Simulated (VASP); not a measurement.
# Ge (P6_3/mmc) in VASP: single point with PBEsol

Aim: the single point of Ge with PBEsol.

Program: VASP 6.6.1. These are calculated values, not measurements. Logs are shortened: lines on timing, memory, paths and dates and some standing lists are left out, and cuts for length are marked.

## (1) The cell of the first run

Symmetry: P6_3/mmc, No. 194, hexagonal system. Conventional cell: a = 3.998 Å, b = 3.998 Å, c = 6.594 Å, α = 90.00°, β = 90.00°, γ = 120.00°. Within 3.2 Å of Ge (site symmetry 3m) lie 4 Ge at 2.45 to 2.47 Å.

This isn't the form of Ge at room conditions, which is diamond.

## (2) Single point, PBEsol

INCAR reads:

```
SYSTEM = Ge
  PREC = Accurate
  ENCUT = 520
  EDIFF = 1E-6
  ISMEAR = 0
  SIGMA = 0.1
  LREAL = .FALSE.
  LASPH = .TRUE.
  NELM = 100
  ALGO = Normal
  ISIF = 2
  LWAVE = .FALSE.
  LCHARG = .TRUE.
  GGA = PS
  LELF = .TRUE.
  LVHAR = .TRUE.
  NBANDS = 36
```

KPOINTS reads:

```
regular mesh
0
G
  18 18 10
  0 0 0
```

POSCAR reads:

```
Ge
1.0
    3.9975966128      0.0000000000      0.0000000000
   -1.9987983064      3.4620202208      0.0000000000
    0.0000000000      0.0000000000      6.5942120448
Ge
4
Direct
    0.3333333333      0.6666666667     -0.0001498043
    0.6666666667      0.3333333333      0.4998501957
    0.3333333333      0.6666666667      0.3741498043
    0.6666666667      0.3333333333      0.8741498043
```

Potentials or basis: VASP PAW PBE potentials, release 64 (Ge_d).

Command:

```bash
$ cat potpaw_PBE.64/Ge_d/POTCAR > POTCAR
$ mpirun -np 1 vasp_std > vasp.out
```

OUTCAR:

```text
SYSTEM = Ge
   PREC = Accurate
   ENCUT = 520
   EDIFF = 1E-6
   ISMEAR = 0
   LREAL = .FALSE.
   LASPH = .TRUE.
   NELM = 100
   ISIF = 2
   GGA = PS

 ion  position               nearest neighbor table
   1  0.333  0.667  1.000-   4 2.45   4 2.45   4 2.45   3 2.47
   2  0.667  0.333  0.500-   3 2.45   3 2.45   3 2.45   4 2.47
   3  0.333  0.667  0.374-   2 2.45   2 2.45   2 2.45   1 2.47
   4  0.667  0.333  0.874-   1 2.45   1 2.45   1 2.45   2 2.47

  LATTYP: Found a hexagonal cell.
 ALAT       =     3.9975966128
 C/A-ratio  =     1.6495441345

  Lattice vectors:

 A1 = (   3.9975966128,   0.0000000000,   0.0000000000)
 A2 = (  -1.9987983064,   3.4620202208,   0.0000000000)
 A3 = (   0.0000000000,   0.0000000000,   6.5942120448)

Analysis of symmetry for initial positions (statically):
=====================================================================
 Subroutine PRICEL returns:
 Original cell was already a primitive cell.

 Routine SETGRP: Setting up the symmetry group for a
 hexagonal supercell.

 Subroutine GETGRP returns: Found 24 space group operations
 (whereof  6 operations were pure point group operations)
 out of a pool of 24 trial point group operations.

The static configuration has the point symmetry C_3v.
 The point group associated with its full space group is D_6h.

Analysis of symmetry for dynamics (positions and initial velocities):
=====================================================================
 Subroutine PRICEL returns:
 Original cell was already a primitive cell.

 Routine SETGRP: Setting up the symmetry group for a
 hexagonal supercell.

 Subroutine GETGRP returns: Found 24 space group operations
 (whereof  6 operations were pure point group operations)
 out of a pool of 24 trial point group operations.

The dynamic configuration has the point symmetry C_3v.
 The point group associated with its full space group is D_6h.

 Subroutine INISYM returns: Found 24 space group operations
 (whereof  6 operations are pure point group operations),
 and found     1 'primitive' translations

----------------------------------------------------------------------------------------

                                     Primitive cell
[... 90 lines left out ...]
   LNONCOLLINEAR =      F non collinear calculations
   LSORBIT =      F    spin-orbit coupling
   LASPH  =      T    aspherical Exc in radial PAW
   ENCUT  =  520.0 eV  38.22 Ry    6.18 a.u.   7.43  7.43 12.26*2*pi/ulx,y,z
   NELM   =    100;   NELMIN=  2; NELMDL= -5     # of ELM steps
   EDIFF  = 0.1E-05   stopping-criterion for ELM
   LREAL  =      F    real-space projection
   EDIFFG = 0.1E-04   stopping-criterion for IOM
   NSW    =      0    number of steps for IOM
   IBRION =     -1    ionic relax: 0-MD 1-quasi-New 2-CG
   NFREE  =      0    steps in history (QN), initial steepest desc. (CG)
   ISIF   =      2    stress and relaxation
   ISYM   =      2    0-nonsym 1-usesym 2-fastsym
   POTIM  = 0.5000    time-step for ionic-motion
   TEBEG  =    0.0;   TEEND  =   0.0 temperature during run
   PSTRESS=    0.0 pullay stress
   NELECT =      56.0000    total number of electrons
   NUPDOWN=      -1.0000    fix difference up-down
   EMIN   =  10.00;   EMAX   =-10.00  energy-range for DOS
   EFERMI =   0.00;   METHOD = LEGACY
   ISMEAR =     0;   SIGMA  =   0.10  broadening in eV -4-tet -1-fermi 0-gaus
   EFERMI_NEDOS =   21; number of points for ismear=-14 and -15
   IALGO  =     38    algorithm
   IMIX   =      4    mixing-type and parameters
     AMIX     =   0.40;   BMIX     =  1.00
     AMIX_MAG =   1.60;   BMIX_MAG =  1.00
  volume/ion in A,a.u.               =      22.82       153.97
  Fermi-wavevector in a.u.,A,eV,Ry     =   1.391149  2.628891 26.331298  1.935296
  Thomas-Fermi vector in A             =   2.515016
   LORBIT       =      0    0 simple, 1 ext, 2 COOP (PROOUT), +10 PAW based schemes
   GGA     = PS    functional components
   LHFCALC =     F    Hartree Fock is set to
   AEXX    =    0.0000 exact exchange contribution
   IVDW    =     0    specifies the selected vdW correction
   LEPSILON=     F    determine dielectric tensor
   LRPA    =     F    only Hartree local field effects (RPA)
 non-spin polarized calculation
 Gauss-broadening in eV      SIGMA  =   0.10
  energy-cutoff  :      520.00
  volume of cell :       91.26
 maximum number of plane-waves:      2491
 NGX is ok and might be reduce to    30

 number of electron      56.0000046 magnetization

 Free energy of the ion-electron system (eV)
  ---------------------------------------------------
  ext. energy  EPLUGINS =         0.00000000
  ---------------------------------------------------
  free energy    TOTEN  =       -19.68523057 eV

  energy without entropy =      -19.68487384  energy(sigma->0) =      -19.68505221

 E-fermi :   4.9096     XC(G=0): -10.0864

 val. band max:        4.8890649212   @ k =   0.0000   0.0000   0.1000
 cond. band min:       4.9576092192   @ k =   0.0000   0.0000   0.0000
 fundamental gap:      0.0685442980
 Fermi energy:         4.9095638618

 k-point     1 :       0.0000    0.0000    0.0000
  band No.  band energies     occupation
      1     -20.0050      2.00000
      2     -20.0050      2.00000
      3     -19.9674      2.00000
      4     -19.9665      2.00000
      5     -19.9665      2.00000
      6     -19.9539      2.00000
[... 925 lines left out ...]
     35      12.1726      0.00000
     36      12.5672      0.00000

 [... further k-points ...]

------------------------ aborting loop because EDIFF is reached ----------------------------------------

  FORCE on cell =-STRESS in cart. coord.  units (eV):
  Direction    XX          YY          ZZ          XY          YZ          ZX
  --------------------------------------------------------------------------------------
  -------------------------------------------------------------------------------------
  Total       -0.0922447     -0.0922447     -0.0404447      0.0000000     -0.0000000      0.0000000
  in kB       -1.6194243     -1.6194243     -0.7100374      0.0000000     -0.0000000      0.0000000
  external PRESSURE =      -1.3162953 kB  Pullay stress =       0.0000000 kB

 VOLUME and BASIS-vectors are now :
 -----------------------------------------------------------------------------
  energy-cutoff  :      520.00
  volume of cell :       91.26
      direct lattice vectors                 reciprocal lattice vectors
     3.997596613  0.000000000  0.000000000     0.250150302  0.144424344  0.000000000
    -1.998798306  3.462020221  0.000000000     0.000000000  0.288848688  0.000000000
     0.000000000  0.000000000  6.594212045     0.000000000  0.000000000  0.151648141

 POSITION                                       TOTAL-FORCE (eV/Angst)
 -----------------------------------------------------------------------------------
     -0.00000      2.30801      6.59322         0.000000     -0.000000     -0.003437
      1.99880      1.15401      3.29612        -0.000000      0.000000     -0.003437
     -0.00000      2.30801      2.46722         0.000000     -0.000000      0.003437
      1.99880      1.15401      5.76433        -0.000000      0.000000      0.003437
 -----------------------------------------------------------------------------------
    total drift:                               -0.000000      0.000000      0.000413

  FREE ENERGIE OF THE ION-ELECTRON SYSTEM (eV)
  ---------------------------------------------------
  free  energy   TOTEN  =       -19.6852305740 eV

  energy  without entropy=      -19.6848738422  energy(sigma->0) =      -19.68505221
```

OSZICAR:

```text
N       E                     dE             d eps       ncg     rms          rms(c)
DAV:   1     0.497625238193E+03    0.49763E+03   -0.28099E+04 18508   0.429E+03
DAV:   2     0.670038794641E+02   -0.43062E+03   -0.41958E+03 15984   0.817E+02
DAV:   3    -0.152963948998E+02   -0.82300E+02   -0.81247E+02 17460   0.208E+02
DAV:   4    -0.198915151729E+02   -0.45951E+01   -0.45782E+01 18704   0.574E+01
DAV:   5    -0.199859528559E+02   -0.94438E-01   -0.94399E-01 18000   0.920E+00    0.459E+00
DAV:   6    -0.197813765229E+02    0.20458E+00   -0.99908E-02 19556   0.285E+00    0.260E+00
DAV:   7    -0.196824141286E+02    0.98962E-01   -0.13707E-01 17180   0.272E+00    0.206E-01
DAV:   8    -0.196846693881E+02   -0.22553E-02   -0.15684E-02 17876   0.126E+00    0.105E-01
DAV:   9    -0.196851807928E+02   -0.51140E-03   -0.49017E-04 18656   0.143E-01    0.281E-02
DAV:  10    -0.196852233798E+02   -0.42587E-04   -0.93139E-05 20628   0.123E-01    0.806E-03
DAV:  11    -0.196852300178E+02   -0.66380E-05   -0.10498E-05 14692   0.188E-02    0.290E-03
DAV:  12    -0.196852305740E+02   -0.55618E-06   -0.10162E-06 12496   0.981E-03
   1 F= -.19685231E+02 E0= -.19685052E+02  d E =-.356732E-03
```

stdout:

```text
POSCAR found type information on POSCAR Ge
 POSCAR found :  1 types and       4 ions
 scaLAPACK will be used
 -----------------------------------------------------------------------------
|                                                                             |
|                                                                             |
|     You enforced a specific xc type in the INCAR file but a different       |
|     I HOPE YOU KNOW WHAT YOU ARE DOING!                                     |
|                                                                             |
 -----------------------------------------------------------------------------

 LDA part: xc-table for (Slater+PW92), standard interpolation
 POSCAR, INCAR and KPOINTS ok, starting setup
 FFT: planning ... GRIDC
 FFT: planning ... GRID_SOFT
 FFT: planning ... GRID
 WAVECAR not read
 entering main loop
```

It took 8.3 min on 1 thread of Intel Xeon Platinum 8259CL at 2.50GHz (Skylake/Cascade Lake), shared host; peak memory 0.58 GiB.

Results:

| Property | Result |
| --- | --- |
| Free energy | -19.6852 eV |
| Pressure | -0.1 GPa |
| Largest force | 0.003 eV/Å |
| Band gap on the k mesh | zero (bands 28 and 29 overlap by 0.07 eV) |

Forces in eV/Å, atoms in the order of the input:
```
Ge   0.000  0.000 -0.003
Ge   0.000  0.000 -0.003
Ge   0.000  0.000  0.003
Ge   0.000  0.000  0.003
```

Caveat: semilocal functionals underestimate gaps, and a narrow one can read as zero; the PAW data sets were made with another functional, which shifts forces and pressure a little.

The gap in the log of VASP goes by the Fermi energy; the results here count the filled bands.